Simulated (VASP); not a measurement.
# NbN (Fm-3m) in VASP: single point with PBE

Aim: the single point of NbN with PBE.

Everything below comes from runs of VASP 6.6.1. Logs are shortened: lines on timing, memory, paths and dates and some standing lists are left out, and cuts for length are marked.

## Step 1: The cell of the first run

The structure is cubic, space group Fm-3m (No. 225). The conventional cell has a = 4.403 Å, b = 4.403 Å, c = 4.403 Å, α = 90.00°, β = 90.00°, γ = 90.00°. Nb (site symmetry m-3m) has 6 N at 2.20 Å within 2.9 Å. Within 2.9 Å of N (site symmetry m-3m) lie 6 Nb at 2.20 Å.

## Step 2: Single point, PBE, collinear spin, ferromagnetic start

Contents of POSCAR:

```
NbN
1.0
    2.2016885500      2.2016885500      0.0000000000
   -2.2016885500      2.2016885500      0.0000000000
    0.0000000000      0.0000000000      4.4033771000
Nb N
2 2
Direct
    0.0000000000      0.0000000000      0.0000000000
    0.5000000000      0.5000000000      0.5000000000
    0.0000000000      0.0000000000      0.5000000000
    0.5000000000      0.5000000000      0.0000000000
```

Contents of INCAR.step1:

```
SYSTEM = NbN
ALGO     = Normal         ! electronic algorithm
EDIFF    = 1E-6           ! SCF threshold, eV
ENCUT    = 520            ! plane-wave cutoff, eV
GGA      = PE             ! functional
GGA_COMPAT= .False.      
ISIF     = 2              ! what is computed and relaxed
ISMEAR   = 0              ! smearing method
ISPIN    = 2              ! spin polarisation
LASPH    = .True.         ! aspherical terms in the spheres
LCHARG   = .True.         ! write CHGCAR
LMAXMIX  = 4              ! l up to which the mixer works
LORBIT   = 11             ! projections on sites
LREAL    = .False.        ! projectors in reciprocal space
LWAVE    = .False.        ! write WAVECAR
MAGMOM   = 0.14 0.14 0.6 0.6 ! initial moments
NBANDS   = 30             ! bands
NEDOS    = 2001           ! points of the DOS
NELM     = 200            ! most SCF steps
PREC     = Accurate       ! precision mode
SIGMA    = 0.0214         ! smearing width, eV
```

Contents of KPOINTS.step1:

```
k-points
0
Gamma
  8 8 5
  0 0 0
```

Contents of INCAR.step2:

```
SYSTEM = NbN
ALGO     = Normal         ! electronic algorithm
EDIFF    = 1E-6           ! SCF threshold, eV
ENCUT    = 520            ! plane-wave cutoff, eV
GGA      = PE             ! functional
GGA_COMPAT= .False.      
ICHARG   = 11             ! starting density
ISIF     = 2              ! what is computed and relaxed
ISMEAR   = -5             ! smearing method
ISPIN    = 2              ! spin polarisation
LASPH    = .True.         ! aspherical terms in the spheres
LCHARG   = .False.        ! write CHGCAR
LMAXMIX  = 4              ! l up to which the mixer works
LORBIT   = 11             ! projections on sites
LREAL    = .False.        ! projectors in reciprocal space
LWAVE    = .False.        ! write WAVECAR
MAGMOM   = 0.14 0.14 0.6 0.6 ! initial moments
NEDOS    = 1001           ! points of the DOS
NELM     = 200            ! most SCF steps
PREC     = Accurate       ! precision mode
SIGMA    = 0.0214         ! smearing width, eV
```

Contents of KPOINTS.step2:

```
k-points
0
Gamma
  12 12 8
  0 0 0
```

Potentials or basis: VASP PAW PBE potentials, release 64 (Nb_sv, N).

Command:

```console
> cat potpaw_PBE.64/Nb_sv/POTCAR potpaw_PBE.64/N/POTCAR > POTCAR
> cp INCAR.step1 INCAR
> cp KPOINTS.step1 KPOINTS
> mpirun -np 1 vasp_std > vasp.out
> cp INCAR.step2 INCAR
> cp KPOINTS.step2 KPOINTS
> mpirun -np 1 vasp_std > vasp.out
```

OUTCAR:

```text
SYSTEM = NbN
   EDIFF = 1E-6
   ENCUT = 520
   GGA = PE
   ICHARG = 11
   ISIF = 2
   ISMEAR = -5
   ISPIN = 2
   LASPH = .True.
   LORBIT = 11
   LREAL = .False.
   NELM = 200
   PREC = Accurate

 ion  position               nearest neighbor table
   1  0.000  0.000  0.000-   3 2.20   4 2.20   3 2.20   4 2.20   4 2.20   4 2.20
   2  0.500  0.500  0.500-   3 2.20   4 2.20   4 2.20   3 2.20   3 2.20   3 2.20
   3  0.000  0.000  0.500-   1 2.20   2 2.20   1 2.20   2 2.20   2 2.20   2 2.20
   4  0.500  0.500  0.000-   1 2.20   2 2.20   2 2.20   1 2.20   1 2.20   1 2.20

  LATTYP: Found a simple tetragonal cell.
 ALAT       =     3.1136578075
 C/A-ratio  =     1.4142135624

  Lattice vectors:

 A1 = (   2.2016885500,   2.2016885500,   0.0000000000)
 A2 = (  -2.2016885500,   2.2016885500,   0.0000000000)
 A3 = (   0.0000000000,   0.0000000000,   4.4033771000)

Analysis of symmetry for initial positions (statically):
=====================================================================
 Subroutine PRICEL returns following result:

  LATTYP: Found a face centered cubic cell.
 ALAT       =     4.4033771000

  Lattice vectors:

 A1 = (   0.0000000000,  -2.2016885500,  -2.2016885500)
 A2 = (   2.2016885500,   0.0000000000,  -2.2016885500)
 A3 = (   2.2016885500,  -2.2016885500,  -0.0000000000)

   2 primitive cells build up your supercell.

 Routine SETGRP: Setting up the symmetry group for a
 simple tetragonal supercell.

 Subroutine GETGRP returns: Found 16 space group operations
 (whereof 16 operations were pure point group operations)
 out of a pool of 16 trial point group operations.

The static configuration has the point symmetry D_4h.

Analysis of symmetry for dynamics (positions and initial velocities):
=====================================================================
 Subroutine PRICEL returns following result:

  LATTYP: Found a face centered cubic cell.
 ALAT       =     4.4033771000

  Lattice vectors:

 A1 = (   0.0000000000,  -2.2016885500,  -2.2016885500)
 A2 = (   2.2016885500,   0.0000000000,  -2.2016885500)
 A3 = (   2.2016885500,  -2.2016885500,  -0.0000000000)

   2 primitive cells build up your supercell.

 Routine SETGRP: Setting up the symmetry group for a
 simple tetragonal supercell.

 Subroutine GETGRP returns: Found 16 space group operations
 (whereof 16 operations were pure point group operations)
 out of a pool of 16 trial point group operations.

The dynamic configuration has the point symmetry D_4h.

Analysis of structural, dynamic, and magnetic symmetry:
=====================================================================
 Subroutine PRICEL returns following result:

  LATTYP: Found a face centered cubic cell.
 ALAT       =     4.4033771000

  Lattice vectors:

 A1 = (   0.0000000000,  -2.2016885500,  -2.2016885500)
 A2 = (   2.2016885500,   0.0000000000,  -2.2016885500)
 A3 = (   2.2016885500,  -2.2016885500,  -0.0000000000)

   2 primitive cells build up your supercell.

 Routine SETGRP: Setting up the symmetry group for a
 simple tetragonal supercell.

 Subroutine GETGRP returns: Found 16 space group operations
 (whereof 16 operations were pure point group operations)
 out of a pool of 16 trial point group operations.

The overall configuration has the point symmetry D_4h.

 Subroutine INISYM returns: Found 16 space group operations
 (whereof 16 operations are pure point group operations),
 and found     2 'primitive' translations

----------------------------------------------------------------------------------------

                                     Primitive cell

  volume of cell :      21.3451

  direct lattice vectors                    reciprocal lattice vectors
     0.000000000 -2.201688550 -2.201688550    -0.227098424 -0.227098424 -0.227098424
     2.201688550  0.000000000 -2.201688550     0.227098424  0.227098424 -0.227098424
     2.201688550 -2.201688550 -0.000000000     0.227098424 -0.227098424  0.227098424

  length of vectors
     3.113657808  3.113657808  3.113657808     0.393346009  0.393346009  0.393346009

  position of ions in fractional coordinates (direct lattice)
     0.000000000  0.000000000  0.000000000
     0.500000000  0.500000000  0.500000000

  ion indices of the primitive-cell ions
   primitive index   ion index
                 1           1
                 2           3

----------------------------------------------------------------------------------------

 KPOINTS: k-points

Automatic generation of k-mesh.
 Grid dimensions read from file:
 generate k-points for:   12   12    8

 Generating k-lattice:

  Cartesian coordinates                     Fractional coordinates (reciprocal lattice)
     0.018924869  0.018924869  0.000000000     0.083333333  0.000000000  0.000000000
    -0.018924869  0.018924869  0.000000000     0.000000000  0.083333333  0.000000000
     0.000000000  0.000000000  0.028387303     0.000000000  0.000000000  0.125000000

  Length of vectors
     0.026763806  0.026763806  0.028387303

  Shift w.r.t. Gamma in fractional coordinates (k-lattice)
     0.000000000  0.000000000  0.000000000

 TETIRR: Found   1728 inequivalent tetrahedra from     6912

 Subroutine IBZKPT returns following result:
 ===========================================

 Found    140 irreducible k-points:

 Following reciprocal coordinates:
            Coordinates               Weight
  0.000000  0.000000  0.000000      1.000000
  0.083333  0.000000  0.000000      4.000000
  0.166667  0.000000  0.000000      4.000000
  0.250000  0.000000  0.000000      4.000000
  0.333333  0.000000  0.000000      4.000000
  0.416667  0.000000  0.000000      4.000000
[... 16 lines left out ...]
  0.333333  0.333333  0.000000      4.000000
  0.416667  0.333333  0.000000      8.000000
 [... further k-points ...]
   k-points           NKPTS =    140   k-points in BZ     NKDIM =    140   number of bands    NBANDS=     23
   number of dos      NEDOS =   1001   number of ions     NIONS =      4
   total plane-waves  NPLWV =  20736
   dimension x,y,z NGX =    24 NGY =   24 NGZ =   36
   dimension x,y,z NGXF=    48 NGYF=   48 NGZF=   72
   ions per type =               2   2
   NGX,Y,Z   is equivalent  to a cutoff of  12.81, 12.81, 13.59 a.u.
   NGXF,Y,Z  is equivalent  to a cutoff of  25.63, 25.63, 27.18 a.u.
 SYSTEM =  NbN
   PREC   = accura    normal or accurate (medium, high low for compatibility)
   ISTART =      0    job   : 0-new  1-cont  2-samecut
   ICHARG =     11    charge: 1-file 2-atom 10-const
   ISPIN  =      2    spin polarized calculation?
   LNONCOLLINEAR =      F non collinear calculations
   LSORBIT =      F    spin-orbit coupling
   LASPH  =      T    aspherical Exc in radial PAW
   ENCUT  =  520.0 eV  38.22 Ry    6.18 a.u.   5.79  5.79  8.19*2*pi/ulx,y,z
   NELM   =    200;   NELMIN=  2; NELMDL=  0     # of ELM steps
   EDIFF  = 0.1E-05   stopping-criterion for ELM
   LREAL  =      F    real-space projection
   EDIFFG = 0.1E-04   stopping-criterion for IOM
   NSW    =      0    number of steps for IOM
   IBRION =     -1    ionic relax: 0-MD 1-quasi-New 2-CG
   NFREE  =      0    steps in history (QN), initial steepest desc. (CG)
   ISIF   =      2    stress and relaxation
   ISYM   =      2    0-nonsym 1-usesym 2-fastsym
   POTIM  = 0.5000    time-step for ionic-motion
   TEBEG  =    0.0;   TEEND  =   0.0 temperature during run
   PSTRESS=    0.0 pullay stress
   NELECT =      36.0000    total number of electrons
   NUPDOWN=      -1.0000    fix difference up-down
   EMIN   =  10.00;   EMAX   =-10.00  energy-range for DOS
   EFERMI =   0.00;   METHOD = LEGACY
   ISMEAR =    -5;   SIGMA  =   0.02  broadening in eV -4-tet -1-fermi 0-gaus
   EFERMI_NEDOS =   21; number of points for ismear=-14 and -15
   IALGO  =     38    algorithm
   IMIX   =      4    mixing-type and parameters
     AMIX     =   0.40;   BMIX     =  1.00
     AMIX_MAG =   1.60;   BMIX_MAG =  1.00
  volume/ion in A,a.u.               =      10.67        72.02
  Fermi-wavevector in a.u.,A,eV,Ry     =   1.546678  2.922797 32.548013  2.392211
  Thomas-Fermi vector in A             =   2.651880
   LORBIT       =     11    0 simple, 1 ext, 2 COOP (PROOUT), +10 PAW based schemes
   GGA     = PE    functional components
   LHFCALC =     F    Hartree Fock is set to
   AEXX    =    0.0000 exact exchange contribution
   IVDW    =     0    specifies the selected vdW correction
   LEPSILON=     F    determine dielectric tensor
   LRPA    =     F    only Hartree local field effects (RPA)
 spin polarized calculation
 Fermi weights with tetrahedron method with Bloechl corrections
  energy-cutoff  :      520.00
  volume of cell :       42.69
 maximum number of plane-waves:      1176
 NGX is ok and might be reduce to    24

 number of electron      35.9999998 magnetization       0.0000103

 Free energy of the ion-electron system (eV)
  ---------------------------------------------------
  ext. energy  EPLUGINS =         0.00000000
  ---------------------------------------------------
  free energy    TOTEN  =       -41.06418917 eV

  energy without entropy =      -41.06418917  energy(sigma->0) =      -41.06418917

 E-fermi :  13.8570     XC(G=0): -13.3416

 val. band max:       14.0789997689   @ k =   0.5000   0.0000   0.0000
 cond. band min:      13.7412081327   @ k =   0.2500   0.0833   0.3750
 fundamental gap:     -0.3377916363
 Fermi energy:        13.8569705982

 spin component 1

 k-point     1 :       0.0000    0.0000    0.0000
  band No.  band energies     occupation
      1     -42.5312      1.00000
      2     -42.3573      1.00000
      3     -19.0386      1.00000
      4     -18.5199      1.00000
      5     -18.5199      1.00000
      6     -18.1896      1.00000
[... 613 lines left out ...]
     22      16.4657      0.00000
     23      16.6343      0.00000

 [... further k-points ...]

 spin component 2

 k-point     1 :       0.0000    0.0000    0.0000
  band No.  band energies     occupation
      1     -42.5312      1.00000
      2     -42.3572      1.00000
      3     -19.0385      1.00000
      4     -18.5199      1.00000
      5     -18.5199      1.00000
      6     -18.1896      1.00000
[... 613 lines left out ...]
     22      16.4763      0.00000
     23      16.6425      0.00000

 [... further k-points ...]

------------------------ aborting loop because EDIFF is reached ----------------------------------------

  FORCE on cell =-STRESS in cart. coord.  units (eV):
  Direction    XX          YY          ZZ          XY          YZ          ZX
  --------------------------------------------------------------------------------------
  -------------------------------------------------------------------------------------
  Total        0.9159394      0.9159394      0.7597155      0.0000000      0.0000000     -0.0000000
  in kB       34.3755511     34.3755511     28.5124092      0.0000000      0.0000000     -0.0000000
  external PRESSURE =      32.4211704 kB  Pullay stress =       0.0000000 kB

 VOLUME and BASIS-vectors are now :
 -----------------------------------------------------------------------------
  energy-cutoff  :      520.00
  volume of cell :       42.69
      direct lattice vectors                 reciprocal lattice vectors
     2.201688550  2.201688550  0.000000000     0.227098424  0.227098424  0.000000000
    -2.201688550  2.201688550  0.000000000    -0.227098424  0.227098424  0.000000000
     0.000000000  0.000000000  4.403377100     0.000000000  0.000000000  0.227098424

 POSITION                                       TOTAL-FORCE (eV/Angst)
 -----------------------------------------------------------------------------------
      0.00000      0.00000      0.00000        -0.000000     -0.000000      0.000000
      0.00000      2.20169      2.20169        -0.000000      0.000000     -0.000000
      0.00000      0.00000      2.20169         0.000000      0.000000      0.000000
      0.00000      2.20169      0.00000         0.000000     -0.000000      0.000000
 -----------------------------------------------------------------------------------
    total drift:                                0.000000     -0.000000     -0.000000

  FREE ENERGIE OF THE ION-ELECTRON SYSTEM (eV)
  ---------------------------------------------------
  free  energy   TOTEN  =       -41.0641891683 eV

  energy  without entropy=      -41.0641891683  energy(sigma->0) =      -41.06418917

 total charge

# of ion       s       p       d       tot
------------------------------------------
    1        2.149   6.054   2.435  10.638
    2        2.149   6.054   2.435  10.638
    3        1.239   2.510   0.000   3.749
    4        1.239   2.510   0.000   3.749
--------------------------------------------------
tot          6.777  17.128   4.869  28.774

 magnetization (x)

# of ion       s       p       d       tot
------------------------------------------
    1        0.000  -0.000  -0.000  -0.000
    2        0.000  -0.000  -0.000  -0.000
    3        0.000   0.000   0.000   0.000
    4        0.000   0.000   0.000   0.000
--------------------------------------------------
tot          0.000   0.000  -0.000  -0.000
```

It took 8.7 min on 1 thread of Oxide Virtual Turin-like, shared host; peak memory 0.28 GiB.

What came out:

```yaml
Net_moment: 0.00 μB per cell
Valence_electrons_inside_the_program's_atomic_spheres: Nb 10.64; N 3.75
```
